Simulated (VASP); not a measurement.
# TmI4 (Cmmm) in VASP: further runs

The runs below take TmI4 through relaxation of cell and atoms, with PBE.

Program: VASP 6.6.1. These are calculated values, not measurements. Logs are shortened: lines on timing, memory, paths and dates and some standing lists are left out, and cuts for length are marked.

## (1) The cell of the first run

The structure is orthorhombic, space group Cmmm (No. 65). The conventional cell has a = 10.107 Å, b = 10.416 Å, c = 4.241 Å, α = 90.00°, β = 90.00°, γ = 90.00°. Tm (site symmetry mmm) has 6 I at 2.93 to 3.02 Å within 3.9 Å. Within 4.0 Å of I (site symmetry m2m) lie 2 Tm at 3.02 Å. I (site symmetry 2mm) has 1 Tm at 2.93 Å within 3.9 Å.

The cell was generated, and may not be a known phase.

## (2) Relaxation of cell and atoms, PBE

INCAR reads:

```
SYSTEM = TmI4
PREC = Accurate
ENCUT = 500
EDIFF = 1E-7
ISMEAR = 0
SIGMA = 0.1
LREAL = .FALSE.
LASPH = .TRUE.
NELM = 200
ALGO = Normal
ISIF = 3
LWAVE = .FALSE.
LCHARG = .FALSE.
GGA = PE
IBRION = 2
NSW = 100
EDIFFG = -0.01
GGA_COMPAT = .FALSE.
NELMIN = 4
LMAXMIX = 6
```

KPOINTS reads:

```
regular mesh
0
G
  4 4 8
  0 0 0
```

POSCAR reads:

```
TmI4
1.0
    5.0536386909     -5.2080189602      0.0000000000
    5.0536386909      5.2080189602      0.0000000000
    0.0000000000      0.0000000000      4.2411543257
Tm I
1 4
Direct
    0.0000000000      0.0000000000      0.0000000000
    0.7937793255      0.2062206745      0.5000000000
    0.2062206745      0.7937793255      0.5000000000
    0.2898229470      0.2898229470      0.0000000000
    0.7101770530      0.7101770530      0.0000000000
```

Potentials or basis: VASP PAW PBE potentials, release 64 (Tm_3, I), 4f in core.

Command:

```bash
$ cat potpaw_PBE.64/Tm_3/POTCAR potpaw_PBE.64/I/POTCAR > POTCAR
$ mpirun -np 1 vasp_std > vasp.out
```

OUTCAR:

```text
SYSTEM = TmI4
   PREC = Accurate
   ENCUT = 500
   EDIFF = 1E-7
   ISMEAR = 0
   LREAL = .FALSE.
   LASPH = .TRUE.
   NELM = 200
   ISIF = 3
   GGA = PE
   IBRION = 2
   NSW = 100
   EDIFFG = -0.01
   NELMIN = 4

 ion  position               nearest neighbor table
   1  0.000  0.000  0.000-   4 2.93   5 2.93   2 3.02   3 3.02   2 3.02   3 3.02
   2  0.794  0.206  0.500-   1 3.02   1 3.02
   3  0.206  0.794  0.500-   1 3.02   1 3.02
   4  0.290  0.290  0.000-   1 2.93
   5  0.710  0.710  0.000-   1 2.93

  LATTYP: Found a base centered orthorhombic cell.
 ALAT       =    10.1072773818
 B/A-ratio  =     1.0305483393
 C/A-ratio  =     0.4196139243

  Lattice vectors:

 A1 = (   5.0536386909,  -5.2080189602,   0.0000000000)
 A2 = (   5.0536386909,   5.2080189602,   0.0000000000)
 A3 = (   0.0000000000,   0.0000000000,   4.2411543257)

Analysis of symmetry for initial positions (statically):
=====================================================================
 Subroutine PRICEL returns:
 Original cell was already a primitive cell.

 Routine SETGRP: Setting up the symmetry group for a
 base centered orthorhombic supercell.

 Subroutine GETGRP returns: Found  8 space group operations
 (whereof  8 operations were pure point group operations)
 out of a pool of  8 trial point group operations.

The static configuration has the point symmetry D_2h.

Analysis of symmetry for dynamics (positions and initial velocities):
=====================================================================
 Subroutine PRICEL returns:
 Original cell was already a primitive cell.

 Routine SETGRP: Setting up the symmetry group for a
 base centered orthorhombic supercell.

 Subroutine GETGRP returns: Found  8 space group operations
 (whereof  8 operations were pure point group operations)
 out of a pool of  8 trial point group operations.

The dynamic configuration has the point symmetry D_2h.

 Subroutine INISYM returns: Found  8 space group operations
 (whereof  8 operations are pure point group operations),
 and found     1 'primitive' translations

----------------------------------------------------------------------------------------

                                     Primitive cell

  volume of cell :     223.2497

  direct lattice vectors                    reciprocal lattice vectors
     5.053638691 -5.208018960  0.000000000     0.098938612 -0.096005795  0.000000000
     5.053638691  5.208018960  0.000000000     0.098938612  0.096005795  0.000000000
     0.000000000  0.000000000  4.241154326     0.000000000  0.000000000  0.235784865

  length of vectors
     7.256908812  7.256908812  4.241154326     0.137862111  0.137862111  0.235784865

  position of ions in fractional coordinates (direct lattice)
     0.000000000  0.000000000  0.000000000
     0.793779325  0.206220675  0.500000000
     0.206220675  0.793779325  0.500000000
     0.289822947  0.289822947  0.000000000
     0.710177053  0.710177053  0.000000000

  ion indices of the primitive-cell ions
   primitive index   ion index
                 1           1
                 2           2
                 3           3
                 4           4
                 5           5

----------------------------------------------------------------------------------------

 KPOINTS: regular mesh

Automatic generation of k-mesh.
 Grid dimensions read from file:
 generate k-points for:    4    4    8

 Generating k-lattice:

  Cartesian coordinates                     Fractional coordinates (reciprocal lattice)
     0.024734653 -0.024001449  0.000000000     0.250000000 -0.000000000  0.000000000
     0.024734653  0.024001449  0.000000000    -0.000000000  0.250000000  0.000000000
     0.000000000  0.000000000  0.029473108     0.000000000  0.000000000  0.125000000

  Length of vectors
     0.034465528  0.034465528  0.029473108

  Shift w.r.t. Gamma in fractional coordinates (k-lattice)
     0.000000000  0.000000000  0.000000000

 Subroutine IBZKPT returns following result:
 ===========================================

 Found     35 irreducible k-points:

 Following reciprocal coordinates:
            Coordinates               Weight
  0.000000  0.000000  0.000000      1.000000
  0.250000  0.000000  0.000000      4.000000
  0.500000  0.000000  0.000000      2.000000
  0.250000  0.250000  0.000000      2.000000
  0.500000  0.250000  0.000000      4.000000
 -0.250000  0.250000  0.000000      2.000000
[... 16 lines left out ...]
  0.250000  0.000000  0.375000      8.000000
  0.500000  0.000000  0.375000      4.000000
 [... further k-points ...]
   k-points           NKPTS =     35   k-points in BZ     NKDIM =     35   number of bands    NBANDS=     22
   number of dos      NEDOS =    301   number of ions     NIONS =      5
   total plane-waves  NPLWV =  93312
   dimension x,y,z NGX =    54 NGY =   54 NGZ =   32
   dimension x,y,z NGXF=   108 NGYF=  108 NGZF=   64
   ions per type =               1   4
   NGX,Y,Z   is equivalent  to a cutoff of  12.37, 12.37, 12.54 a.u.
   NGXF,Y,Z  is equivalent  to a cutoff of  24.74, 24.74, 25.09 a.u.
 SYSTEM =  TmI4
   PREC   = accura    normal or accurate (medium, high low for compatibility)
   ISTART =      0    job   : 0-new  1-cont  2-samecut
   ICHARG =      2    charge: 1-file 2-atom 10-const
   ISPIN  =      1    spin polarized calculation?
   LNONCOLLINEAR =      F non collinear calculations
   LSORBIT =      F    spin-orbit coupling
   LASPH  =      T    aspherical Exc in radial PAW
   ENCUT  =  500.0 eV  36.75 Ry    6.06 a.u.  13.23 13.23  7.73*2*pi/ulx,y,z
   NELM   =    200;   NELMIN=  4; NELMDL= -5     # of ELM steps
   EDIFF  = 0.1E-06   stopping-criterion for ELM
   LREAL  =      F    real-space projection
   EDIFFG = -.1E-01   stopping-criterion for IOM
   NSW    =    100    number of steps for IOM
   IBRION =      2    ionic relax: 0-MD 1-quasi-New 2-CG
   NFREE  =      1    steps in history (QN), initial steepest desc. (CG)
   ISIF   =      3    stress and relaxation
   ISYM   =      2    0-nonsym 1-usesym 2-fastsym
   POTIM  = 0.5000    time-step for ionic-motion
   TEBEG  =    0.0;   TEEND  =   0.0 temperature during run
   PSTRESS=    0.0 pullay stress
   NELECT =      37.0000    total number of electrons
   NUPDOWN=      -1.0000    fix difference up-down
   EMIN   =  10.00;   EMAX   =-10.00  energy-range for DOS
   EFERMI =   0.00;   METHOD = LEGACY
   ISMEAR =     0;   SIGMA  =   0.10  broadening in eV -4-tet -1-fermi 0-gaus
   EFERMI_NEDOS =   21; number of points for ismear=-14 and -15
   IALGO  =     38    algorithm
   IMIX   =      4    mixing-type and parameters
     AMIX     =   0.40;   BMIX     =  1.00
     AMIX_MAG =   1.60;   BMIX_MAG =  1.00
  volume/ion in A,a.u.               =      44.65       301.31
  Fermi-wavevector in a.u.,A,eV,Ry     =   0.899246  1.699328 11.002259  0.808643
  Thomas-Fermi vector in A             =   2.022056
   LORBIT       =      0    0 simple, 1 ext, 2 COOP (PROOUT), +10 PAW based schemes
   GGA     = PE    functional components
   LHFCALC =     F    Hartree Fock is set to
   AEXX    =    0.0000 exact exchange contribution
   IVDW    =     0    specifies the selected vdW correction
   LEPSILON=     F    determine dielectric tensor
   LRPA    =     F    only Hartree local field effects (RPA)
 conjugate gradient relaxation of ions
 non-spin polarized calculation
 Gauss-broadening in eV      SIGMA  =   0.10
  energy-cutoff  :      500.00
  volume of cell :      223.25
 maximum number of plane-waves:      5693
 NGX is ok and might be reduce to    54

--------------------------------------- Ionic step        1  -------------------------------------------

 number of electron      37.0000000 magnetization

 Free energy of the ion-electron system (eV)
  ---------------------------------------------------
  ext. energy  EPLUGINS =         0.00000000
  ---------------------------------------------------
  free energy    TOTEN  =       -15.33717420 eV

  energy without entropy =      -15.29978746  energy(sigma->0) =      -15.31848083

------------------------ aborting loop because EDIFF is reached ----------------------------------------

  FORCE on cell =-STRESS in cart. coord.  units (eV):
  Direction    XX          YY          ZZ          XY          YZ          ZX
  --------------------------------------------------------------------------------------
  -------------------------------------------------------------------------------------
  Total        0.8730515      0.2004708     -0.3317488      0.0000000      0.0000000      0.0000000
  in kB        6.2655561      1.4387024     -2.3808341      0.0000000      0.0000000      0.0000000
  external PRESSURE =       1.7744748 kB  Pullay stress =       0.0000000 kB
[... 98 lines left out ...]
  FREE ENERGIE OF THE ION-ELECTRON SYSTEM (eV)
  ---------------------------------------------------
  free  energy   TOTEN  =       -15.3436921805 eV

  energy  without entropy=      -15.3051297797  energy(sigma->0) =      -15.32441098

[... ionic steps 4 to 19 ...]

--------------------------------------- Ionic step       20  -------------------------------------------

 number of electron      37.0000001 magnetization

------------------------ aborting loop because EDIFF is reached ----------------------------------------

  FORCE on cell =-STRESS in cart. coord.  units (eV):
  Direction    XX          YY          ZZ          XY          YZ          ZX
  --------------------------------------------------------------------------------------
  -------------------------------------------------------------------------------------
  Total       -0.0690225     -0.0195267      0.0764762      0.0000000      0.0000000      0.0000000
  in kB       -0.4552636     -0.1287960      0.5044276      0.0000000      0.0000000      0.0000000
  external PRESSURE =      -0.0265440 kB  Pullay stress =       0.0000000 kB
[... 63 lines left out ...]
  energy  without entropy=      -15.3410302115  energy(sigma->0) =      -15.35709881

--------------------------------------- Ionic step       22  -------------------------------------------

 number of electron      36.9999999 magnetization

 Free energy of the ion-electron system (eV)
  ---------------------------------------------------
  ext. energy  EPLUGINS =         0.00000000
  ---------------------------------------------------
  free energy    TOTEN  =       -15.37326985 eV

  energy without entropy =      -15.34085836  energy(sigma->0) =      -15.35706411

 E-fermi :   0.4047     XC(G=0):  -7.2736

 val. band max:        0.3968504767   @ k =  -0.2500   0.2500   0.1250
 cond. band min:       0.4087444944   @ k =   0.5000   0.2500   0.1250
 fundamental gap:      0.0118940176
 Fermi energy:         0.4046929289

 k-point     1 :       0.0000    0.0000    0.0000
  band No.  band energies     occupation
      1     -24.4404      2.00000
      2     -24.4331      2.00000
      3     -24.3972      2.00000
      4     -11.3619      2.00000
      5     -10.9718      2.00000
      6     -10.6844      2.00000
[... 574 lines left out ...]
      6     -10.5351      2.00000
[... 14 lines left out ...]
     21       3.9722      0.00000
     22       4.8970      0.00000

 [... further k-points ...]

------------------------ aborting loop because EDIFF is reached ----------------------------------------

  FORCE on cell =-STRESS in cart. coord.  units (eV):
  Direction    XX          YY          ZZ          XY          YZ          ZX
  --------------------------------------------------------------------------------------
  -------------------------------------------------------------------------------------
  Total        0.0003420      0.0185366      0.0441092      0.0000000      0.0000000      0.0000000
  in kB        0.0022401      0.1214149      0.2889156      0.0000000      0.0000000      0.0000000
  external PRESSURE =       0.1375235 kB  Pullay stress =       0.0000000 kB
[... 20 lines left out ...]
  FREE ENERGIE OF THE ION-ELECTRON SYSTEM (eV)
  ---------------------------------------------------
  free  energy   TOTEN  =       -15.3732698519 eV

  energy  without entropy=      -15.3408583615  energy(sigma->0) =      -15.35706411

 reached required accuracy - stopping structural energy minimisation
```

Wall time 22 min (1 thread of AMD EPYC 9R45 (Zen 5), shared host); peak memory 0.38 GiB.

Results:

```
Free energy                           : -15.3733 eV
Relaxed volume                        : 48.92 Å³/atom
Relaxed cell                          : a = 7.809 Å, b = 7.809 Å, c = 4.016 Å, α = 90.00°, β = 90.00°, γ = 92.91°
Space group after relaxing (to 0.1 Å) : Cmmm (No. 65)
Energy gained by relaxing             : 7.2 meV/atom
Ionic steps                           : 22
Pressure after relaxing               : 0.0 GPa
Band gap on the k mesh                : zero (an odd number of electrons rules out a gap without spin polarisation)
```

Forces in eV/Å, atoms in the order of the input:
```
Tm   0.000  0.000  0.000
I    0.000  0.002  0.000
I    0.000 -0.002  0.000
I    0.002  0.000  0.000
I   -0.002  0.000  0.000
```

Step by step:
```
step  energy change (eV)  largest force (eV/Å)  pressure (GPa)  volume (Å³)
   1              0.0000                0.0698            0.18       223.25
   2             -0.0059                0.0479           -0.02       224.84
   3             -0.0065                0.0977           -0.11       225.59
   4             -0.0100                0.0858           -0.01       225.23
   5             -0.0151                0.0737            0.28       224.07
   6             -0.0174                0.0520            0.25       224.66
   7             -0.0226                0.0431            0.13       226.40
   8             -0.0241                0.1524           -0.08       229.77
   9             -0.0251                0.0938            0.00       228.37
  10             -0.0251                0.0992            0.00       228.50
  11             -0.0260                0.0916            0.01       228.93
  12             -0.0279                0.0679            0.07       230.21
  13             -0.0285                0.0191            0.20       232.74
  14             -0.0288                0.0373            0.15       231.78
  15             -0.0304                0.0505            0.08       233.58
  16             -0.0323                0.0765           -0.06       237.29
  17             -0.0314                0.1270           -0.30       244.81
  18             -0.0327                0.0914           -0.14       239.69
  19             -0.0341                0.0661           -0.09       240.74
  20             -0.0358                0.0136            0.00       242.91
  21             -0.0360                0.0112            0.04       243.93
  22             -0.0361                0.0021            0.01       244.61
```

Final structure:
```xyz
5
Lattice="5.3799 -5.6604 0.0000 5.3799 5.6604 0.0000 0.0000 0.0000 4.0162" Properties=species:S:1:pos:R:3 pbc="T T T"
Tm    5.3799    5.6604    0.0000
I     5.3799   -3.4540    2.0081
I     5.3799    3.4540    2.0081
I     3.0004    0.0000    0.0000
I     7.7594    0.0000    0.0000
```

Caveat: spin-orbit coupling is left out, which moves the levels of the heavy elements; this functional lacks dispersion, which binds layers or chains, so the pressure and a relaxed spacing across them are unreliable; the 4f electrons are frozen in the core, so they carry no moment and show no levels; an odd number of electrons without spin polarisation forces a metal; a magnetic or distorted state may lie lower; the run has no spin polarisation. Spin polarisation is off, so any magnetic state and its effect on volume and gap are missing.

## (3) Relaxation of cell and atoms, PBE

This run uses another cell than the first one, of 48.56 Å³/atom.

INCAR reads:

```
PREC = Accurate ; ENCUT = 500
EDIFF = 1E-7 ; ISMEAR = 0
SIGMA = 0.1 ; LREAL = False
LASPH = True ; NELM = 200
ALGO = Normal ; ISIF = 3
LWAVE = False ; LCHARG = False
GGA = PE ; IBRION = 2
NSW = 80 ; EDIFFG = -0.001
GGA_COMPAT = False ; NELMIN = 4
LMAXMIX = 6
```

KPOINTS reads:

```
regular mesh
0
Gamma
  4 4 8
```

POSCAR reads:

```
TmI4
1.0
    5.3494033726     -5.6381342912      0.0000000000
    5.3494033726      5.6381342912      0.0000000000
    0.0000000000      0.0000000000      4.0251599137
Tm I
1 4
Direct
    0.0000000000      0.0000000000      0.0000000000
    0.8049594840      0.1950405160      0.5000000000
    0.1950405160      0.8049594840      0.5000000000
    0.2798298837      0.2798298837      0.0000000000
    0.7201701163      0.7201701163      0.0000000000
```

Potentials or basis: VASP PAW PBE potentials, release 64 (Tm_3, I), 4f in core.

Command:

```bash
$ cat potpaw_PBE.64/Tm_3/POTCAR potpaw_PBE.64/I/POTCAR > POTCAR
$ mpirun -np 1 vasp_std > vasp.out
```

Run time: 33 min. Hardware: 1 thread of AMD EPYC 9R45 (Zen 5), shared host; peak memory 0.42 GiB.

The run converged. Its results:

| Property | Result |
| --- | --- |
| Free energy | -15.3737 eV |
| Relaxed volume | 49.03 Å³/atom |
| Relaxed cell | a = 7.816 Å, b = 7.816 Å, c = 4.020 Å, α = 90.00°, β = 90.00°, γ = 93.47° |
| Space group after relaxing (to 0.1 Å) | Cmmm (No. 65) |
| Energy gained by relaxing | 0.1 meV/atom |
| Ionic steps | 45 |
| Pressure after relaxing | 0.0 GPa |
| Band gap on the k mesh | zero (an odd number of electrons rules out a gap without spin polarisation) |

The path:
```csv
step,energy change (eV),largest force (eV/Å),pressure (GPa),volume (Å³)
1,0.0000,0.0321,0.09,242.80
3,-0.0003,0.0013,0.00,243.62
5,-0.0003,0.0020,0.00,243.63
7,-0.0003,0.0052,0.00,243.64
9,-0.0003,0.0031,0.00,243.64
11,-0.0003,0.0058,0.00,243.76
13,-0.0003,0.0087,-0.01,243.94
15,-0.0004,0.0061,0.00,244.18
17,-0.0004,0.0042,0.00,245.13
19,-0.0004,0.0005,0.00,244.73
21,-0.0004,0.0016,0.00,244.90
23,-0.0004,0.0022,0.00,244.95
25,-0.0004,0.0023,0.00,245.33
27,-0.0004,0.0024,0.00,245.58
29,-0.0004,0.0012,0.00,245.60
31,-0.0004,0.0009,0.00,245.57
33,-0.0004,0.0020,0.00,245.46
35,-0.0004,0.0020,0.00,245.36
37,-0.0004,0.0005,0.00,245.22
39,-0.0004,0.0025,0.00,245.19
41,-0.0004,0.0013,0.00,245.14
43,-0.0004,0.0017,0.00,245.08
45,-0.0004,0.0007,0.00,245.14
```

Final structure:
```
Tm I
1.0
     5.35719   -5.69142    0.00000
     5.35719    5.69142    0.00000
     0.00000    0.00000    4.01995
Tm I
1 4
Direct
  0.00000 0.00000 0.00000
  0.80623 0.19377 0.50000
  0.19377 0.80623 0.50000
  0.28006 0.28006 0.00000
  0.71994 0.71994 0.00000
```

Levels at points of the mesh, in eV from the Fermi level:
```tsv
k point	band 17	band 18	band 19	band 20	band 21	band 22
(0.00, 0.00, 0.00)	0.10	0.15	0.40	2.36	4.02	4.29
(0.50, 0.00, 0.00)	-0.18	0.12	0.37	2.38	4.10	4.28
(0.50, 0.50, 0.00)	-0.38	0.13	0.30	2.37	4.31	4.44
(0.00, 0.00, 0.50)	-0.74	-0.67	-0.41	3.54	3.59	4.93
(0.50, 0.00, 0.50)	-0.65	-0.59	-0.32	3.31	3.45	5.09
(0.50, 0.50, 0.50)	-0.53	-0.45	-0.28	3.22	3.42	5.00
```

Caveat: spin-orbit coupling is left out, which moves the levels of the heavy elements; this functional lacks dispersion, which binds layers or chains, so the pressure and a relaxed spacing across them are unreliable; the 4f electrons are frozen in the core, so they carry no moment and show no levels; an odd number of electrons without spin polarisation forces a metal; a magnetic or distorted state may lie lower; the run has no spin polarisation. Spin polarisation is off, so any magnetic state and its effect on volume and gap are missing.
